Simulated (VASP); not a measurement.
Here is a VASP 6.6.1 calculation.

The input INCAR:

```
SYSTEM = FeO
PREC = Accurate
ENCUT = 520
EDIFF = 1E-7
ISMEAR = -1
SIGMA = 0.06122561905347299
LREAL = .False.
LASPH = .True.
NELM = 60
ALGO = Normal
ISIF = 2
LWAVE = .False.
LCHARG = .False.
GGA = PE
NBANDS = 14
```

The input KPOINTS:

```
regular mesh
0
Gamma
  46 46 46
  0 0 0
```

The input POSCAR:

```
FeO
1.0
    0.0000000000      2.0325105043      2.0325105043
    2.0325105043      0.0000000000      2.0325105043
    2.0325105043      2.0325105043      0.0000000000
Fe O
1 1
Direct
    0.0000000000      0.0000000000      0.0000000000
    0.5000000000      0.5000000000      0.5000000000
```

Potentials or basis: VASP PAW PBE potentials, release 64 (Fe, O).

Launch:

```bash
$ cat potpaw_PBE.64/Fe/POTCAR potpaw_PBE.64/O/POTCAR > POTCAR
$ mpirun -np 1 vasp_std > vasp.out
```

(1) Predict the pressure.

(2) What does it give for the band gap on the k mesh?

Answers

(1) 6.5 GPa.

(2) zero (band 7 reaches 7.71 eV, above the bottom of band 8 at 6.58 eV).

Caveat: the run has no spin polarisation; semilocal functionals often make such compounds metallic where correlation or magnetic order opens a gap, which also shifts bond lengths.

Run time: the PBE single point behind this (2 atoms in its input) took 11 min (wall time) on one MPI rank of virtual AMD Turin. The host was shared with other jobs, which can slow a run.
